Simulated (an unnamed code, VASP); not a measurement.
## CaB in VASP and in the unnamed code

```
Ca B
1.0
     2.28486    1.31916    4.91169
    -2.28486    1.31916    4.91169
     0.00000   -2.63832    4.91169
Ca B
2 2
Direct
  0.24780 0.24780 0.24780
  0.75220 0.75220 0.75220
  0.94811 0.94811 0.94811
  0.05189 0.05189 0.05189
```

Alike in both runs: task relaxation of cell and atoms; functional PBE; k mesh 12 × 12 × 12; occupations gaussian, width 0.01 eV; no spin polarisation.

```csv
,VASP,unnamed code
version,VASP 6.6.1,unnamed code
potentials or method,"VASP PAW PBE potentials, release 64 (Ca_sv, B)","scalar-relativistic, plane waves, PAW"
plane-wave cutoff (eV),600,420
valence electrons in the cell,26,26
```

The unnamed code gave:

```
gap on the k mesh at the Fermi level, each at its own relaxed structure (eV)  : 0.28
relaxed volume (Å³/atom)                                                      : 22.21
relaxed length of the cell vector where the two differ most in proportion (Å) : 5.594
```

Question: What did VASP give for the same quantities?

Answer: gap on the k mesh at the Fermi level, each at its own relaxed structure (eV): 0.28; relaxed volume (Å³/atom): 22.30; relaxed length of the cell vector where the two differ most in proportion (Å): 5.597.

How long it took:

|  | VASP | unnamed code |
| --- | --- | --- |
| wall time | not given | 244 s |
| run on | 1 core | 1 thread |
| processor | virtual AMD Turin | Arm Neoverse N1 |
| launch command | `mpirun -np 1 vasp_std > vasp.out` | `dft run input.yaml --threads 1 --pin off --max-ram 2560MiB --backend cpu --events-out ev --progress --plain --runs-dir out` |

Each run was timed once on a shared host, so it is rough. The unnamed code's time covers its whole relaxation, of 7 steps. The unnamed code was a development build. These times show the scale of the cost.
